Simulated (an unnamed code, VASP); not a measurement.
**One calculation of AlAs, two programs**

INCAR

```
SYSTEM = AlAs
PREC     = Accurate       ! precision mode
ENCUT    = 500            ! plane-wave cutoff, eV
EDIFF    = 1E-6           ! SCF threshold, eV
ISMEAR   = -1             ! smearing method
SIGMA    = 0.05           ! smearing width, eV
LREAL    = .False.        ! projectors in reciprocal space
LASPH    = .True.         ! aspherical terms in the spheres
NELM     = 120            ! most SCF steps
ALGO     = Normal         ! electronic algorithm
ISIF     = 2              ! what is computed and relaxed
LWAVE    = .False.        ! write WAVECAR
LCHARG   = .True.         ! write CHGCAR
GGA      = PS             ! functional
LELF     = .True.         ! ELF
LVHAR    = .True.       
NBANDS   = 11             ! bands
GGA_COMPAT= .False.
```

Contents of KPOINTS:

```
Automatic mesh
0
Gamma
  10 10 10
  0 0 0
```

Contents of POSCAR:

```
AlAs
1.0
    0.0000000000      2.8859121326      2.8859121326
    2.8859121326      0.0000000000      2.8859121326
    2.8859121326      2.8859121326      0.0000000000
Al As
1 1
Direct
    0.0000000000      0.0000000000      0.0000000000
    0.7500000000      0.7500000000      0.7500000000
```

Input for the unnamed code:

```yaml
crystal:
  lattice:
    - [0.0, 2.8859121326, 2.8859121326]
    - [2.8859121326, 0.0, 2.8859121326]
    - [2.8859121326, 2.8859121326, 0.0]
  atoms:
    - { symbol: Al, position: [0.0, 0.0, 0.0] }
    - { symbol: As, position: [0.75, 0.75, 0.75] }
kpoints:
  mp_grid: { grid: [10, 10, 10] }
  band_path:
    path:
      - [0.0, 0.0, 0.0]
      - [-0.5, -0.5, 0.0]
      - [-0.375, -0.375, 0.25]
      - [-0.375, 0.0, 0.375]
      - [0.0, 0.0, 0.0]
      - [0.0, 0.0, 0.5]
      - [-0.5, -0.25, 0.25]
      - [-0.5, -0.5, 0.0]
    npoints: 5
scf:
  occupations: { method: fermi_dirac, width: 0.05 }
hamiltonian:
  xc: pbesol
  pseudopotentials: { kind: all_electron, lapw: { basis_error: 0.0005 } }
output:
  forces: true
  stress: true
  eigenvalues: true
```

Change from the starting cell: volume scaled by 1.06.

Alike in both runs: task single point; functional PBEsol; k mesh 10 × 10 × 10; occupations fermi-dirac, width 0.05 eV; no spin polarisation.

|  | VASP | unnamed code |
| --- | --- | --- |
| version | VASP 6.6.1 | unnamed code |
| potentials or method | VASP PAW PBE potentials, release 64 (Al, As), cutoff 500 eV | all-electron LAPW, scalar-relativistic |

```tsv
	VASP	unnamed code	unnamed code less VASP
pressure (GPa)	-3.1	-3.3	-0.22
```

VASP's potentials were made for PBE, not for PBEsol. The unnamed code ran all-electron here, and VASP with PAW potentials.

Time and hardware:

- unnamed code: 23 s of wall time on 1 thread of an Arm Neoverse V1, started by `dft run input.yaml --threads 1 --pin off --max-ram 3072MiB --backend cpu --events-out ev --progress --plain --runs-dir out`.

Each time is that of a single run on a host shared with other jobs, which can slow it. A run may also have computed things that aren't shown. The unnamed code was a development build.
